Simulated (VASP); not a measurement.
# ZrNb2B4 (Immm) in VASP: notebook, part 2 of 2

VASP 6.6.1. Earlier steps stand in the parts before.

### 3 Single point, PBE

File INCAR:

```
PREC = Accurate ; ENCUT = 500
EDIFF = 1E-6 ; ISMEAR = 0
SIGMA = 0.2 ; LREAL = F
LASPH = T ; NELM = 120
ALGO = Normal ; ISIF = 2
LWAVE = F ; LCHARG = T
GGA = PE ; LELF = T
LVHAR = T ; NBANDS = 34
GGA_COMPAT = F
```

File KPOINTS:

```
regular mesh
0
Gamma
  8 8 8
```

File POSCAR:

```
ZrNb2B4
1.0
    3.1776170882      0.0000000000      0.0000000000
    0.0000000000     -3.3868464633      0.0000000000
   -1.5888085441      1.6934232317     -7.1232473191
Zr Nb B
1 2 4
Direct
    0.5000000000      0.0000000000      0.0000000000
    0.1861468271      0.1861468271      0.3722936541
    0.8138531729      0.8138531729      0.6277063459
    0.9343120338      0.4343120338      0.8686240675
    0.0656879662      0.5656879662      0.1313759325
    0.3661323904      0.3661323904      0.7322647807
    0.6338676096      0.6338676096      0.2677352193
```

Potentials or basis: VASP PAW PBE potentials, release 64 (Zr_sv, Nb_sv, B).

Command:

```
$ cat potpaw_PBE.64/Zr_sv/POTCAR potpaw_PBE.64/Nb_sv/POTCAR potpaw_PBE.64/B/POTCAR > POTCAR
$ mpirun -np 1 vasp_std > vasp.out
```

OUTCAR:

```text
PREC = Accurate
   ENCUT = 500
   EDIFF = 1E-6
   ISMEAR = 0
   LREAL = F
   LASPH = T
   NELM = 120
   ISIF = 2
   GGA = PE

 ion  position               nearest neighbor table
   1  0.500  0.000  0.000-   5 2.50   4 2.50   4 2.50   5 2.50   4 2.50   5 2.50   5 2.50   4 2.50
                             7 2.55   6 2.55   6 2.55   7 2.55   2 3.09   3 3.09   2 3.09   3 3.09
   2  0.186  0.186  0.372-   5 2.41   5 2.41   7 2.44   7 2.44   7 2.44   7 2.44   6 2.56   3 2.95
                             3 2.95   3 2.95   3 2.95   1 3.09   1 3.09
   3  0.814  0.814  0.628-   4 2.41   4 2.41   6 2.44   6 2.44   6 2.44   6 2.44   7 2.56   2 2.95
                             2 2.95   2 2.95   2 2.95   1 3.09   1 3.09
[... 1108 lines left out ...]
  in kB       -2.4875576     -0.7014217     -0.8611589      0.0000000      0.0000000      0.0000000
  external PRESSURE =      -1.3500461 kB  Pullay stress =       0.0000000 kB

 VOLUME and BASIS-vectors are now :
 -----------------------------------------------------------------------------
  energy-cutoff  :      500.00
  volume of cell :       76.66
      direct lattice vectors                 reciprocal lattice vectors
     3.177617088  0.000000000  0.000000000     0.314701228  0.000000000 -0.070192705
     0.000000000 -3.386846463  0.000000000     0.000000000 -0.295259915 -0.070192705
    -1.588808544  1.693423232 -7.123247319     0.000000000  0.000000000 -0.140385411

 POSITION                                       TOTAL-FORCE (eV/Angst)
 -----------------------------------------------------------------------------------
      1.58881      0.00000      0.00000         0.000000      0.000000      0.000000
      0.00000     -0.00000     -2.65194        -0.000000      0.000000     -0.017895
      1.58881     -1.69342     -4.47131         0.000000     -0.000000      0.017895
      1.58881     -0.00000     -6.18742         0.000000     -0.000000      0.030528
     -0.00000     -1.69342     -0.93582        -0.000000      0.000000     -0.030528
      0.00000     -0.00000     -5.21610         0.000000     -0.000000      0.001146
      1.58881     -1.69342     -1.90714        -0.000000      0.000000     -0.001146
 -----------------------------------------------------------------------------------
    total drift:                               -0.000000      0.000000     -0.000000

  FREE ENERGIE OF THE ION-ELECTRON SYSTEM (eV)
  ---------------------------------------------------
  free  energy   TOTEN  =       -61.8920926194 eV

  energy  without entropy=      -61.8699701670  energy(sigma->0) =      -61.88103139
```

OSZICAR:

```text
N       E                     dE             d eps       ncg     rms          rms(c)
DAV:   1     0.480175281560E+03    0.48018E+03   -0.25956E+04  6460   0.146E+03
DAV:   2    -0.236051836831E+02   -0.50378E+03   -0.48396E+03  7590   0.525E+02
DAV:   3    -0.664079354743E+02   -0.42803E+02   -0.42022E+02 11624   0.116E+02
DAV:   4    -0.690132142487E+02   -0.26053E+01   -0.25962E+01 10104   0.246E+01
DAV:   5    -0.691323196061E+02   -0.11911E+00   -0.11903E+00 11082   0.588E+00    0.280E+01
DAV:   6    -0.619867689878E+02    0.71456E+01   -0.31635E+01  9328   0.288E+01    0.971E+00
DAV:   7    -0.619086841189E+02    0.78085E-01   -0.54745E+00 10636   0.127E+01    0.520E+00
DAV:   8    -0.618781864040E+02    0.30498E-01   -0.86405E-01 10148   0.505E+00    0.273E+00
DAV:   9    -0.618911369050E+02   -0.12951E-01   -0.10498E-01 10016   0.196E+00    0.529E-01
DAV:  10    -0.618920958848E+02   -0.95898E-03   -0.91003E-03  9980   0.589E-01    0.214E-01
DAV:  11    -0.618920842173E+02    0.11667E-04   -0.70856E-04  9504   0.199E-01    0.685E-02
DAV:  12    -0.618920960996E+02   -0.11882E-04   -0.11611E-04  9932   0.864E-02    0.131E-02
DAV:  13    -0.618920936257E+02    0.24738E-05   -0.66282E-06  9096   0.204E-02    0.925E-03
DAV:  14    -0.618920926129E+02    0.10128E-05   -0.26037E-06  6430   0.134E-02    0.254E-03
DAV:  15    -0.618920926194E+02   -0.64201E-08   -0.47844E-07  5264   0.775E-03
   1 F= -.61892093E+02 E0= -.61881031E+02  d E =-.221225E-01
```

stdout:

```text
POSCAR found type information on POSCAR ZrNbB
 POSCAR found :  3 types and       7 ions
 scaLAPACK will be used
 LDA part: xc-table for (Slater+PW92), standard interpolation
 POSCAR, INCAR and KPOINTS ok, starting setup
 FFT: planning ... GRIDC
 FFT: planning ... GRID_SOFT
 FFT: planning ... GRID
 WAVECAR not read
 entering main loop
```

It took 2.8 min on 1 thread of Intel Xeon Platinum 8488C (Sapphire Rapids), shared host; peak memory 0.34 GiB.

Results:

```yaml
Free_energy: -61.8921 eV
Pressure: -0.1 GPa
Largest_force: 0.031 eV/Å
Band_gap_on_the_k_mesh: zero (bands 25 and 26 overlap by 1.27 eV)
```

Forces on the atoms (eV/Å):
```
Zr   0.000  0.000  0.000
Nb   0.000  0.000 -0.018
Nb   0.000  0.000  0.018
B    0.000  0.000  0.031
B    0.000  0.000 -0.031
B    0.000  0.000  0.001
B    0.000  0.000 -0.001
```

Levels at points of the mesh, in eV from the Fermi level:
```
           k point  band 21  band 22  band 23  band 24  band 25  band 26  band 27  band 28  band 29  band 30
(0.00, 0.00, 0.00)    -2.82    -2.77    -2.03    -1.57     0.59     0.89     0.96     2.43     2.68     3.10
(0.50, 0.00, 0.00)    -2.87    -2.83    -2.46    -1.67    -0.55    -0.27     1.06     1.30     2.55     2.91
(0.00, 0.50, 0.00)    -3.13    -2.00    -1.55    -0.67    -0.42     0.63     1.06     1.10     2.10     2.23
(0.50, 0.50, 0.00)    -3.26    -2.79    -2.56    -1.36    -1.21     2.73     2.86     3.72     3.81     4.53
(0.00, 0.00, 0.50)    -2.83    -2.75    -2.26    -1.07     0.80     0.93     1.11     1.26     2.41     3.31
```
